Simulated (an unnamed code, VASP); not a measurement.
One calculation of Na3H2, two programs

The input INCAR:

```
PREC = Accurate ; ENCUT = 1130
EDIFF = 1E-7 ; ISMEAR = 0
SIGMA = 0.1 ; LREAL = False
LASPH = True ; NELM = 120
ALGO = Normal ; ISIF = 3
LWAVE = False ; LCHARG = False
GGA = PE ; IBRION = 2
NSW = 90 ; EDIFFG = -0.04
GGA_COMPAT = False ; NELMIN = 4
```

Contents of KPOINTS:

```
regular mesh
0
Gamma
  6 6 4
```

Contents of POSCAR:

```
Na3H2
1.0
    3.7775634686      0.0000000000      0.0000000000
   -1.8887817343      3.2714659282      0.0000000000
    0.0000000000      0.0000000000      5.8772751428
Na H
3 2
Direct
    0.0000000000      0.0000000000      0.0000000000
    0.3333333333      0.6666666667      0.6450000000
    0.6666666667      0.3333333333      0.3550000000
    0.3333333333      0.6666666667      0.2450000000
    0.6666666667      0.3333333333      0.7550000000
```

Input for the unnamed code:

```yaml
crystal:
  lattice:
    - [3.7775634686, 0.0, 0.0]
    - [-1.8887817343, 3.2714659282, 0.0]
    - [0.0, 0.0, 5.8772751428]
  atoms:
    - { symbol: Na, position: [0.0, 0.0, 0.0] }
    - { symbol: Na, position: [0.3333333333, 0.6666666667, 0.645] }
    - { symbol: Na, position: [0.6666666667, 0.3333333333, 0.355] }
    - { symbol: H, position: [0.3333333333, 0.6666666667, 0.245] }
    - { symbol: H, position: [0.6666666667, 0.3333333333, 0.755] }
basis:
  ecutwfc: 420
kpoints:
  mp_grid: { grid: [6, 6, 4] }
hamiltonian:
  xc: pbe
scf:
  occupations: { method: gaussian, width: 0.1 }
  lower_state_search: "off"
output:
  forces: true
  stress: true
  eigenvalues: true
relax:
  adjacent_minimum: "off"
  f_tol: 0.04
  max_steps: 70
  cell: { stress_tol: 0.4 }
```

Alike in both runs: task relaxation of cell and atoms; functional PBE; k mesh 6 × 6 × 4; occupations gaussian, width 0.1 eV; no spin polarisation.

|  | VASP | unnamed code |
| --- | --- | --- |
| version | VASP 6.6.1 | unnamed code |
| potentials or method | VASP PAW PBE potentials, release 64 (Na_sv, H) | scalar-relativistic, plane waves, PAW |
| plane-wave cutoff (eV) | 1130 | 420 |
| valence electrons in the cell | 29 | 29 |

```tsv
	VASP	unnamed code	unnamed code less VASP
gap on the k mesh at the Fermi level, each at its own relaxed structure (eV)	none	none	-
relaxed volume (Å³/atom)	17.08	18.20	+1.119
relaxed length of the cell vector where the two differ most in proportion (Å)	8.284	8.871	+0.5874
```

A gap of «none» marks a metal or a gap that the smearing closes. One of these differences is far larger than is usual between the two programs; its cause wasn't traced.

Noted on VASP's run: the volume moved by over 15 %.

Cost of the runs:

|  | unnamed code | VASP |
| --- | --- | --- |
| wall time | 70 s | not given |
| run on | 1 thread | 1 core |
| processor | Arm Neoverse N1 | Intel Xeon Platinum 8375C (Ice Lake) |
| launch command | `dft run input.yaml --threads 1 --pin off --max-ram 2560MiB --backend cpu --events-out ev --progress --plain --runs-dir out` | `mpirun -np 1 vasp_std > vasp.out` |

Each time is that of a single run on a shared host, so it is rough. The unnamed code's time covers its whole relaxation, of 21 steps. The unnamed code was a development build.
